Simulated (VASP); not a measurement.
Set up this calculation in VASP 6.6.1, as the native input.

```yaml
Task: single point
Functional: r2SCAN
Potentials_or_basis: VASP PAW PBE potentials, release 64 (Yb, Ge_d)
Cutoff: 800 eV
k_mesh: 7 × 7 × 7
Occupations: fermi-dirac, width 0.0196 eV
Spin: no spin polarisation
Dipole_correction: no
Further_INCAR_settings: ALGO = Normal; EDIFF = 1e-06; NBANDS = 26
```

The system is YbGe.

```
Yb Ge
1.0
     0.00000    2.86228    2.86228
     2.86228    0.00000    2.86228
     2.86228    2.86228    0.00000
Yb Ge
1 1
Direct
  0.00000 0.00000 0.00000
  0.50000 0.50000 0.50000
```

These files were run (other wordings do the same):

POSCAR

```
YbGe
1.0
    0.0000000000      2.8622780000      2.8622780000
    2.8622780000      0.0000000000      2.8622780000
    2.8622780000      2.8622780000      0.0000000000
Yb Ge
1 1
Direct
    0.0000000000      0.0000000000      0.0000000000
    0.5000000000      0.5000000000      0.5000000000
```

INCAR.step1

```
ALGO     = Normal         # electronic algorithm
EDIFF    = 1E-5           # SCF threshold, eV
ENCUT    = 800            # plane-wave cutoff, eV
GGA      = PE             # functional
GGA_COMPAT= F            
ISMEAR   = -1             # smearing method
LASPH    = T              # aspherical terms in the spheres
LCHARG   = F              # write CHGCAR
LMAXMIX  = 6              # l up to which the mixer works
LREAL    = F              # projectors in reciprocal space
LWAVE    = T              # write WAVECAR
NBANDS   = 26             # bands
NELM     = 200            # most SCF steps
PREC     = Accurate       # precision mode
SIGMA    = 0.0196         # smearing width, eV
```

INCAR.step2

```
ALGO     = Normal         # electronic algorithm
EDIFF    = 1E-6           # SCF threshold, eV
ENCUT    = 800            # plane-wave cutoff, eV
GGA_COMPAT= F            
ISIF     = 2              # what is computed and relaxed
ISMEAR   = -1             # smearing method
ISTART   = 1            
LASPH    = T              # aspherical terms in the spheres
LCHARG   = F              # write CHGCAR
LMAXMIX  = 6              # l up to which the mixer works
LMIXTAU  = T            
LREAL    = F              # projectors in reciprocal space
LWAVE    = F              # write WAVECAR
METAGGA  = R2SCAN         # meta-GGA
NBANDS   = 26             # bands
NELM     = 200            # most SCF steps
PREC     = Accurate       # precision mode
SIGMA    = 0.0196         # smearing width, eV
```

KPOINTS

```
k-points
0
Gamma
  7 7 7
```

Potentials or basis: VASP PAW PBE potentials, release 64 (Yb, Ge_d).

Run with:

```bash
$ cat potpaw_PBE.64/Yb/POTCAR potpaw_PBE.64/Ge_d/POTCAR > POTCAR
$ cp INCAR.step1 INCAR
$ mpirun -np 1 vasp_std > vasp.out
$ cp INCAR.step2 INCAR
$ mpirun -np 1 vasp_std > vasp.out
```

It gave:

```json
{
 "Pressure": "3.6 GPa",
 "Band gap on the k mesh": "zero (bands 19 and 20 overlap by 3.15 eV)"
}
```

Caveat: the cell stands under pressure; the PAW data sets were made with another functional, which shifts forces and pressure a little; spin-orbit coupling is left out, which moves the levels of the heavy elements.

Run time: 5.8 min on 1 thread of Intel(R) Xeon(R) Processor (Emerald Rapids), with other jobs on the host, peak memory 0.3 GiB.
